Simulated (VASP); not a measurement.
# CoO (Fm-3m) in VASP: notebook

Runs on CoO. Level: PBE. Tasks: single point.

Program: VASP 6.6.1. These are calculated values, not measurements. Logs are shortened: lines on timing, memory, paths and dates and some standing lists are left out, and cuts for length are marked.

## Step 1: The cell of the first run

The structure is cubic, space group Fm-3m (No. 225). The conventional cell has a = 4.347 Å, b = 4.347 Å, c = 4.347 Å, α = 90.00°, β = 90.00°, γ = 90.00°. Within 2.9 Å of Co (site symmetry m-3m) lie 6 O at 2.17 Å. O (site symmetry m-3m) has 6 Co at 2.17 Å within 2.9 Å.

## Step 2: Single point, PBE, collinear spin, ferromagnetic start

File INCAR:

```
ALGO = Normal ; EDIFF = 1E-6
ENCUT = 1340 ; GGA = PE
GGA_COMPAT = F ; ISIF = 2
ISMEAR = -1 ; ISPIN = 2
LASPH = T ; LCHARG = F
LMAXMIX = 4 ; LORBIT = 11
LREAL = F ; LWAVE = F
MAGMOM = 2 0 ; NBANDS = 22
NELM = 200 ; PREC = Accurate
SIGMA = 0.05
```

File KPOINTS:

```
k-points
0
Gamma
  11 11 11
```

File POSCAR:

```
CoO
1.0
    0.0000000000      2.1733064236      2.1733064236
    2.1733064236      0.0000000000      2.1733064236
    2.1733064236      2.1733064236      0.0000000000
Co O
1 1
Direct
    0.0000000000      0.0000000000      0.0000000000
    0.5000000000      0.5000000000      0.5000000000
```

Potentials or basis: VASP PAW PBE potentials, release 64 (Co_sv, O_h).

The run is started by

```
cat potpaw_PBE.64/Co_sv/POTCAR potpaw_PBE.64/O_h/POTCAR > POTCAR
mpirun -np 1 vasp_std > vasp.out
```

OUTCAR:

```text
EDIFF = 1E-6
   ENCUT = 1340
   GGA = PE
   ISIF = 2
   ISMEAR = -1
   ISPIN = 2
   LASPH = T
   LORBIT = 11
   LREAL = F
   NELM = 200
   PREC = Accurate

 ion  position               nearest neighbor table
   1  0.000  0.000  0.000-
   2  0.500  0.500  0.500-

  LATTYP: Found a face centered cubic cell.
 ALAT       =     4.3466128472

  Lattice vectors:

 A1 = (   0.0000000000,   2.1733064236,   2.1733064236)
 A2 = (   2.1733064236,   0.0000000000,   2.1733064236)
 A3 = (   2.1733064236,   2.1733064236,   0.0000000000)

Analysis of symmetry for initial positions (statically):
=====================================================================
 Subroutine PRICEL returns:
 Original cell was already a primitive cell.

 Routine SETGRP: Setting up the symmetry group for a
 face centered cubic supercell.

 Subroutine GETGRP returns: Found 48 space group operations
 (whereof 48 operations were pure point group operations)
 out of a pool of 48 trial point group operations.

The static configuration has the point symmetry O_h .

Analysis of symmetry for dynamics (positions and initial velocities):
=====================================================================
 Subroutine PRICEL returns:
 Original cell was already a primitive cell.

 Routine SETGRP: Setting up the symmetry group for a
 face centered cubic supercell.

 Subroutine GETGRP returns: Found 48 space group operations
 (whereof 48 operations were pure point group operations)
 out of a pool of 48 trial point group operations.

The dynamic configuration has the point symmetry O_h .

Analysis of structural, dynamic, and magnetic symmetry:
=====================================================================
 Subroutine PRICEL returns:
 Original cell was already a primitive cell.

 Routine SETGRP: Setting up the symmetry group for a
 face centered cubic supercell.

 Subroutine GETGRP returns: Found 48 space group operations
 (whereof 48 operations were pure point group operations)
 out of a pool of 48 trial point group operations.

The overall configuration has the point symmetry O_h .

 Subroutine INISYM returns: Found 48 space group operations
 (whereof 48 operations are pure point group operations),
 and found     1 'primitive' translations

----------------------------------------------------------------------------------------

                                     Primitive cell

  volume of cell :      20.5302

[... 102 lines left out ...]
   EFERMI =   0.00;   METHOD = LEGACY
   ISMEAR =    -1;   SIGMA  =   0.05  broadening in eV -4-tet -1-fermi 0-gaus
   EFERMI_NEDOS =   21; number of points for ismear=-14 and -15
   IALGO  =     38    algorithm
   IMIX   =      4    mixing-type and parameters
     AMIX     =   0.40;   BMIX     =  1.00
     AMIX_MAG =   1.60;   BMIX_MAG =  1.00
  volume/ion in A,a.u.               =      10.27        69.27
  Fermi-wavevector in a.u.,A,eV,Ry     =   1.700278  3.213059 39.333676  2.890944
  Thomas-Fermi vector in A             =   2.780442
   LORBIT       =     11    0 simple, 1 ext, 2 COOP (PROOUT), +10 PAW based schemes
   GGA     = PE    functional components
   LHFCALC =     F    Hartree Fock is set to
   AEXX    =    0.0000 exact exchange contribution
   IVDW    =     0    specifies the selected vdW correction
   LEPSILON=     F    determine dielectric tensor
   LRPA    =     F    only Hartree local field effects (RPA)
 spin polarized calculation
  energy-cutoff  :     1340.00
  volume of cell :       20.53
 maximum number of plane-waves:      2299
 NGX is ok and might be reduce to    40

 number of electron      22.9999997 magnetization       2.9894713

 Free energy of the ion-electron system (eV)
  ---------------------------------------------------
  ext. energy  EPLUGINS =         0.00000000
  ---------------------------------------------------
  free energy    TOTEN  =       -13.10179366 eV

  energy without entropy =      -13.06712001  energy(sigma->0) =      -13.08445683

 E-fermi :   8.4172     XC(G=0): -12.3380

 val. band max:        8.4059733953   @ k =  -0.4545   0.3636   0.1818
 cond. band min:       8.4173572190   @ k =   0.3636   0.2727   0.0909
 fundamental gap:      0.0113838236
 Fermi energy:         8.4171783229

 spin component 1

 k-point     1 :       0.0000    0.0000    0.0000
  band No.  band energies     occupation
      1     -88.5063      1.00000
      2     -51.7570      1.00000
      3     -51.7570      1.00000
      4     -51.7570      1.00000
      5     -11.2890      1.00000
      6       5.1553      1.00000
[... 589 lines left out ...]
     21      35.0906      0.00000
     22      36.9124      0.00000

 [... further k-points ...]

 spin component 2

 k-point     1 :       0.0000    0.0000    0.0000
  band No.  band energies     occupation
      1     -85.3916      1.00000
      2     -48.7154      1.00000
      3     -48.7154      1.00000
      4     -48.7153      1.00000
      5     -10.7710      1.00000
      6       6.0697      1.00000
[... 589 lines left out ...]
     21      35.6882      0.00000
     22      37.4574      0.00000

 [... further k-points ...]
[... 5 lines left out ...]
  --------------------------------------------------------------------------------------
  -------------------------------------------------------------------------------------
  Total       -1.4144527     -1.4144527     -1.4144527      0.0000000     -0.0000000      0.0000000
  in kB     -110.3840021   -110.3840021   -110.3840021      0.0000000     -0.0000000      0.0000000
  external PRESSURE =    -110.3840021 kB  Pullay stress =       0.0000000 kB

 VOLUME and BASIS-vectors are now :
 -----------------------------------------------------------------------------
  energy-cutoff  :     1340.00
  volume of cell :       20.53
      direct lattice vectors                 reciprocal lattice vectors
     0.000000000  2.173306424  2.173306424    -0.230064198  0.230064198  0.230064198
     2.173306424  0.000000000  2.173306424     0.230064198 -0.230064198  0.230064198
     2.173306424  2.173306424  0.000000000     0.230064198  0.230064198 -0.230064198

 POSITION                                       TOTAL-FORCE (eV/Angst)
 -----------------------------------------------------------------------------------
      0.00000      0.00000      0.00000         0.000000      0.000000      0.000000
      2.17331      2.17331      2.17331        -0.000000     -0.000000     -0.000000
 -----------------------------------------------------------------------------------
    total drift:                                0.000000     -0.000000     -0.000000

  FREE ENERGIE OF THE ION-ELECTRON SYSTEM (eV)
  ---------------------------------------------------
  free  energy   TOTEN  =       -13.1017936557 eV

  energy  without entropy=      -13.0671200116  energy(sigma->0) =      -13.08445683

 total charge

# of ion       s       p       d       tot
------------------------------------------
    1        2.135   6.053   6.651  14.839
    2        1.041   2.286   0.000   3.327
--------------------------------------------------
tot          3.177   8.339   6.651  18.166

 magnetization (x)

# of ion       s       p       d       tot
------------------------------------------
    1        0.013   0.010   2.545   2.568
    2        0.025   0.212   0.000   0.238
--------------------------------------------------
tot          0.038   0.222   2.545   2.805
```

Wall time 3.9 min (1 thread of AMD EPYC 7R13 (Zen 3), shared host); peak memory 0.35 GiB.

Results:

```yaml
Free_energy: -13.1018 eV
Pressure: -11.0 GPa
Band_gap_on_the_k_mesh: zero (filled and empty bands overlap)
Net_moment: 2.99 μB per cell
Site_moments: Co +2.57; O +0.24 μB
Valence_electrons_inside_the_program's_atomic_spheres: Co 14.84; O 3.33
```

Caveat: the cell stands under tension; a cell with one magnetic atom can't hold antiferromagnetic order, which such compounds often take; semilocal functionals often make such compounds metallic where correlation or magnetic order opens a gap, which also shifts bond lengths.

## Step 3: Single point, PBE, collinear spin, ferromagnetic start

This run uses another cell than the first one, of 9.68 Å³/atom.

File INCAR:

```
SYSTEM = CoO
PREC = Accurate
ENCUT = 1340
EDIFF = 1E-6
ISMEAR = -1
SIGMA = 0.05
LREAL = .False.
LASPH = .True.
NELM = 200
ALGO = Normal
ISIF = 2
LWAVE = .False.
LCHARG = .True.
ISPIN = 2
MAGMOM = 3.5 0
LORBIT = 11
LMAXMIX = 4
GGA = PE
LELF = .True.
LVHAR = .True.
NBANDS = 22
GGA_COMPAT = .False.
```

File KPOINTS:

```
regular mesh
0
Gamma
  11 11 11
  0 0 0
```

File POSCAR:

```
CoO
1.0
    0.0000000000      2.1315016600      2.1315016600
    2.1315016600      0.0000000000      2.1315016600
    2.1315016600      2.1315016600      0.0000000000
Co O
1 1
Direct
    0.0000000000      0.0000000000      0.0000000000
    0.5000000000      0.5000000000      0.5000000000
```

Potentials or basis: VASP PAW PBE potentials, release 64 (Co_sv, O_h).

The run is started by

```
cat potpaw_PBE.64/Co_sv/POTCAR potpaw_PBE.64/O_h/POTCAR > POTCAR
mpirun -np 1 vasp_std > vasp.out
```

OUTCAR:

```text
SYSTEM = CoO
   PREC = Accurate
   ENCUT = 1340
   EDIFF = 1E-6
   ISMEAR = -1
   LREAL = .False.
   LASPH = .True.
   NELM = 200
   ISIF = 2
   ISPIN = 2
   LORBIT = 11
   GGA = PE

 ion  position               nearest neighbor table
   1  0.000  0.000  0.000-
   2  0.500  0.500  0.500-

  LATTYP: Found a face centered cubic cell.
 ALAT       =     4.2630033200

  Lattice vectors:

 A1 = (   0.0000000000,   2.1315016600,   2.1315016600)
 A2 = (   2.1315016600,   0.0000000000,   2.1315016600)
 A3 = (   2.1315016600,   2.1315016600,   0.0000000000)

Analysis of symmetry for initial positions (statically):
=====================================================================
 Subroutine PRICEL returns:
 Original cell was already a primitive cell.

 Routine SETGRP: Setting up the symmetry group for a
 face centered cubic supercell.

 Subroutine GETGRP returns: Found 48 space group operations
 (whereof 48 operations were pure point group operations)
 out of a pool of 48 trial point group operations.

The static configuration has the point symmetry O_h .

[... 782 lines left out ...]
 [... further k-points ...]

 spin component 2

 k-point     1 :       0.0000    0.0000    0.0000
  band No.  band energies     occupation
      1     -84.5496      1.00000
      2     -47.8743      1.00000
      3     -47.8742      1.00000
      4     -47.8742      1.00000
      5     -10.4334      1.00000
      6       6.6827      1.00000
[... 589 lines left out ...]
     21      37.4916      0.00000
     22      39.2309      0.00000

 [... further k-points ...]
[... 5 lines left out ...]
  --------------------------------------------------------------------------------------
  -------------------------------------------------------------------------------------
  Total       -0.3454018     -0.3454018     -0.3454018      0.0000000     -0.0000000      0.0000000
  in kB      -28.5724909    -28.5724909    -28.5724909      0.0000000     -0.0000000      0.0000000
  external PRESSURE =     -28.5724909 kB  Pullay stress =       0.0000000 kB

 VOLUME and BASIS-vectors are now :
 -----------------------------------------------------------------------------
  energy-cutoff  :     1340.00
  volume of cell :       19.37
      direct lattice vectors                 reciprocal lattice vectors
     0.000000000  2.131501660  2.131501660    -0.234576407  0.234576407  0.234576407
     2.131501660  0.000000000  2.131501660     0.234576407 -0.234576407  0.234576407
     2.131501660  2.131501660  0.000000000     0.234576407  0.234576407 -0.234576407

 POSITION                                       TOTAL-FORCE (eV/Angst)
 -----------------------------------------------------------------------------------
      0.00000      0.00000      0.00000        -0.000000      0.000000      0.000000
      2.13150      2.13150      2.13150         0.000000     -0.000000     -0.000000
 -----------------------------------------------------------------------------------
    total drift:                                0.000000      0.000000      0.000000

  FREE ENERGIE OF THE ION-ELECTRON SYSTEM (eV)
  ---------------------------------------------------
  free  energy   TOTEN  =       -13.1500307417 eV

  energy  without entropy=      -13.1159603994  energy(sigma->0) =      -13.13299557

 total charge

# of ion       s       p       d       tot
------------------------------------------
    1        2.141   6.062   6.668  14.871
    2        1.040   2.301   0.000   3.340
--------------------------------------------------
tot          3.181   8.363   6.668  18.212

 magnetization (x)

# of ion       s       p       d       tot
------------------------------------------
    1        0.014   0.010   2.499   2.522
    2        0.027   0.202   0.000   0.229
--------------------------------------------------
tot          0.041   0.213   2.499   2.752
```

OSZICAR:

```text
N       E                     dE             d eps       ncg     rms          rms(c)
DAV:   1     0.400835533622E+03    0.40084E+03   -0.20444E+04  5688   0.419E+03
DAV:   2     0.145425356899E+02   -0.38629E+03   -0.36283E+03  7418   0.929E+02
DAV:   3    -0.154802762630E+02   -0.30023E+02   -0.29234E+02  6886   0.212E+02
DAV:   4    -0.159219265997E+02   -0.44165E+00   -0.44071E+00  6576   0.226E+01
DAV:   5    -0.159309034105E+02   -0.89768E-02   -0.89756E-02  6162   0.348E+00    0.163E+01
DAV:   6    -0.150927872979E+02    0.83812E+00   -0.21795E+01  8400   0.910E+01    0.284E+01
DAV:   7    -0.131618365080E+02    0.19310E+01   -0.10217E+01  6854   0.675E+01    0.845E+00
DAV:   8    -0.131847422633E+02   -0.22906E-01   -0.46845E-01  6928   0.859E+00    0.588E+00
DAV:   9    -0.131410628746E+02    0.43679E-01   -0.16996E-01  9076   0.581E+00    0.351E+00
DAV:  10    -0.131583449238E+02   -0.17282E-01   -0.34934E-02  7530   0.195E+00    0.214E+00
DAV:  11    -0.131492474854E+02    0.90974E-02   -0.46476E-02  8544   0.395E+00    0.386E-01
DAV:  12    -0.131500802369E+02   -0.83275E-03   -0.42605E-03  5870   0.646E-01    0.159E-01
DAV:  13    -0.131500051849E+02    0.75052E-04   -0.37548E-04  7546   0.177E-01    0.494E-02
DAV:  14    -0.131500315160E+02   -0.26331E-04   -0.74030E-05  6270   0.856E-02    0.289E-02
DAV:  15    -0.131500307417E+02    0.77431E-06   -0.59675E-06  6666   0.436E-02
   1 F= -.13150031E+02 E0= -.13132996E+02  d E =-.340703E-01  mag=     2.9238
```

stdout:

```text
POSCAR found type information on POSCAR CoO
 POSCAR found :  2 types and       2 ions
 scaLAPACK will be used
 LDA part: xc-table for (Slater+PW92), standard interpolation
 POSCAR, INCAR and KPOINTS ok, starting setup
 FFT: planning ... GRIDC
 FFT: planning ... GRID_SOFT
 FFT: planning ... GRID
 WAVECAR not read
 entering main loop
```

It took 3.6 min on 1 thread of Intel Xeon Platinum 8375C at 2.90GHz (Ice Lake), shared host; peak memory 0.33 GiB.

What came out:

```
Free energy                                           : -13.1500 eV
Pressure                                              : -2.9 GPa
Net moment                                            : 2.92 μB per cell
Site moments                                          : Co +2.52; O +0.23 μB
Valence electrons inside the program's atomic spheres : Co 14.87; O 3.34
```

Caveat: a cell with one magnetic atom can't hold antiferromagnetic order, which such compounds often take; semilocal functionals often make such compounds metallic where correlation or magnetic order opens a gap, which also shifts bond lengths.

## Step 4: Single point, PBE, collinear spin, ferromagnetic start

This run uses another cell than the first one, of 9.10 Å³/atom.

File INCAR:

```
ALGO = Normal
EDIFF = 1E-6
ENCUT = 1340
GGA = PE
GGA_COMPAT = False
ISIF = 2
ISMEAR = -1
ISPIN = 2
LASPH = True
LCHARG = False
LMAXMIX = 4
LORBIT = 11
LREAL = False
LWAVE = False
MAGMOM = 2 0
NBANDS = 22
NELM = 200
PREC = Accurate
SIGMA = 0.05
```

File KPOINTS:

```
k-points
0
Gamma
  11 11 11
```

File POSCAR:

```
CoO
1.0
    0.0000000000      2.0879894168      2.0879894168
    2.0879894168      0.0000000000      2.0879894168
    2.0879894168      2.0879894168      0.0000000000
Co O
1 1
Direct
    0.0000000000      0.0000000000      0.0000000000
    0.5000000000      0.5000000000      0.5000000000
```

The run is started by

```
cat potpaw_PBE.64/Co_sv/POTCAR potpaw_PBE.64/O_h/POTCAR > POTCAR
mpirun -np 1 vasp_std > vasp.out
```

It took 3.7 min on 1 thread of Intel Xeon Platinum 8259CL at 2.50GHz (Skylake/Cascade Lake), shared host; peak memory 0.33 GiB.

Results (log left out):

- Free energy: -13.1268 eV
- Pressure: 8.7 GPa
- Net moment: 2.76 μB per cell
- Site moments: Co +2.41; O +0.21 μB
- Valence electrons inside the program's atomic spheres: Co 14.92; O 3.35

Levels at points of the mesh, in eV from the Fermi level:
Spin up:
```tsv
k point	band 11	band 12	band 13	band 14	band 15	band 16
(0.00, 0.00, 0.00)	-3.11	-3.11	-3.11	1.26	16.94	18.51
```
Spin down:
```tsv
k point	band 7	band 8	band 9	band 10	band 11	band 12	band 13	band 14
(0.00, 0.00, 0.00)	-2.94	-2.94	-1.24	-1.24	-1.24	-0.01	-0.01	1.77
```

Caveat: the cell stands under pressure; a cell with one magnetic atom can't hold antiferromagnetic order, which such compounds often take; semilocal functionals often make such compounds metallic where correlation or magnetic order opens a gap, which also shifts bond lengths.

## Step 5: Summary

```tsv
cell	gap on the mesh (eV)	pressure (GPa)	moment (μB)
a = 3.074 Å, angles 60.0°, 2 atoms	none	-11.0	2.99
a = 3.014 Å, angles 60.0°, 2 atoms	none	-2.9	2.92
a = 2.953 Å, angles 60.0°, 2 atoms	none	8.7	2.76
```

Alike in all rows: task single point; level PBE; potentials or basis VASP PAW PBE potentials, release 64 (Co_sv, O_h); spin collinear, ferromagnetic start; k mesh 11 × 11 × 11; cutoff (eV) 1340; smearing fermi-dirac 0.05 eV.

Caveats: a cell with one magnetic atom can't hold antiferromagnetic order, which such compounds often take; semilocal functionals often make such compounds metallic where correlation or magnetic order opens a gap, which also shifts bond lengths; the cell stands under tension (at least some runs); the cell stands under pressure (at least some runs).

Total energies depend on the potentials used, so only differences within one code and one set of settings carry meaning.
